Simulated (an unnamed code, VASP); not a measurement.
## Two plane-wave programs on BiTe

Contents of INCAR:

```
AGGAC    = 1.0          
AGGAX    = 1.0          
ALDAC    = 0.0          
ALDAX    = 1.0          
ALGO     = Normal         # electronic algorithm
EDIFF    = 1E-6           # SCF threshold, eV
ENCUT    = 500            # plane-wave cutoff, eV
GGA      = B5             # functional
GGA_COMPAT= False        
ISIF     = 2              # what is computed and relaxed
ISMEAR   = -1             # smearing method
LASPH    = True           # aspherical terms in the spheres
LCHARG   = False          # write CHGCAR
LREAL    = False          # projectors in reciprocal space
LWAVE    = False          # write WAVECAR
NBANDS   = 18             # bands
NELM     = 120            # most SCF steps
PREC     = Accurate       # precision mode
SIGMA    = 0.02           # smearing width, eV
```

KPOINTS

```
k-points
0
Gamma
  7 7 7
```

File POSCAR:

```
BiTe
1.0
    0.0000000000      3.2984474805      3.2984474805
    3.2984474805      0.0000000000      3.2984474805
    3.2984474805      3.2984474805      0.0000000000
Bi Te
1 1
Direct
    0.0000000000      0.0000000000      0.0000000000
    0.5000000000      0.5000000000      0.5000000000
```

File input.yaml:

```yaml
crystal:
  lattice:
    - [0.0, 3.2984474805, 3.2984474805]
    - [3.2984474805, 0.0, 3.2984474805]
    - [3.2984474805, 3.2984474805, 0.0]
  atoms:
    - { symbol: Bi, position: [0.0, 0.0, 0.0] }
    - { symbol: Te, position: [0.5, 0.5, 0.5] }
hamiltonian:
  xc: blyp
  pseudopotentials: { kind: paw }
kpoints:
  mp_grid: { grid: [7, 7, 7] }
scf:
  occupations: { method: fermi_dirac, width: 0.02 }
output:
  forces: true
  stress: true
  eigenvalues: true
  write_density: true
  write_potential: true
  elf: true
  volumetric_format: npy
```

Alike in both runs: task single point; functional BLYP; k mesh 7 × 7 × 7; occupations fermi-dirac, width 0.02 eV; no spin polarisation.

|  | VASP | unnamed code |
| --- | --- | --- |
| version | VASP 6.6.1 | unnamed code |
| potentials or method | VASP PAW PBE potentials, release 64 (Bi_d, Te) | unnamed-code PAW |
| plane-wave cutoff (eV) | 500 | 420 |
| valence electrons in the cell | 21 | 31 |

|  | VASP | unnamed code | unnamed code less VASP |
| --- | --- | --- | --- |
| gap on the k mesh at the Fermi level (eV) | none | none | - |
| pressure (GPa) | 1.7 | 1.6 | -0.11 |

VASP's potentials were made for PBE, not for BLYP. A gap of «none» marks a metal or a gap that the smearing closes. VASP's potentials hold 21 valence electrons a cell and the unnamed code's 31, so a difference there can come from the potentials and not from the codes.

Spin-orbit coupling is off throughout.

Time and hardware:

|  | VASP | unnamed code |
| --- | --- | --- |
| wall time | not given | 2.5 s |
| run on | 1 core | 1 thread |
| processor | Intel Xeon 8481C | Intel Xeon at 2.3 GHz |
| launch command | `mpirun -np 1 vasp_std > vasp.out` | `dft run input.yaml --threads 1 --pin off --max-ram 3584MiB --backend cpu --events-out ev --progress --plain --runs-dir out` |

Each time is that of a single run on a shared host, so it is rough. A time includes anything else that the run computed. The unnamed code was a development build.
